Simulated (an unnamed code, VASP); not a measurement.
## Ca: VASP beside the unnamed code

INCAR

```
PREC = Accurate
ENCUT = 520
EDIFF = 1E-6
ISMEAR = 0
SIGMA = 0.1
LREAL = False
LASPH = True
NELM = 100
ALGO = Fast
ISIF = 2
LWAVE = False
LCHARG = True
GGA = PE
LELF = True
LVHAR = True
NBANDS = 28
```

Contents of KPOINTS:

```
Automatic mesh
0
Gamma
  12 12 4
```

The input POSCAR:

```
Ca
1.0
    3.9827644063      0.0000000000      0.0000000000
   -1.9913822031      3.4491751531      0.0000000000
    0.0000000000      0.0000000000     11.7931513584
Ca
4
Direct
    0.0000000000      0.0000000000      0.0000000000
    0.3333333300      0.6666666700      0.2500000000
    0.0000000000      0.0000000000      0.5000000000
    0.6666666700      0.3333333300      0.7500000000
```

Input for the unnamed code:

```yaml
crystal:
  lattice:
    - [3.9827644063, 0.0, 0.0]
    - [-1.9913822031, 3.4491751531, 0.0]
    - [0.0, 0.0, 11.7931513584]
  atoms:
    - { symbol: Ca, position: [0.0, 0.0, 0.0] }
    - { symbol: Ca, position: [0.33333333, 0.66666667, 0.25] }
    - { symbol: Ca, position: [0.0, 0.0, 0.5] }
    - { symbol: Ca, position: [0.66666667, 0.33333333, 0.75] }
basis:
  ecutwfc: 420
kpoints:
  mp_grid: { grid: [12, 12, 4] }
hamiltonian:
  xc: pbe
scf:
  occupations: { method: gaussian, width: 0.1 }
output:
  forces: true
  stress: true
  eigenvalues: true
```

Alike in both runs: task single point; functional PBE; k mesh 12 × 12 × 4; occupations gaussian, width 0.1 eV; no spin polarisation.

|  | VASP | unnamed code |
| --- | --- | --- |
| version | VASP 6.6.1 | unnamed code |
| potentials or method | VASP PAW PBE potentials, release 64 (Ca_sv) | scalar-relativistic, plane waves, PAW |
| plane-wave cutoff (eV) | 520 | 420 |
| valence electrons in the cell | 40 | 40 |

|  | VASP | unnamed code | unnamed code less VASP |
| --- | --- | --- | --- |
| gap on the k mesh at the Fermi level (eV) | none | none | - |
| pressure (GPa) | 0.9 | 0.9 | 0.00 |
| traceless stress, the component that is largest in VASP (GPa) | 2.02 | 2.02 | -0.002 |

A gap of «none» marks a metal or a gap that the smearing closes. With one functional, cell and mesh, what is left measures potentials, basis and numerics.
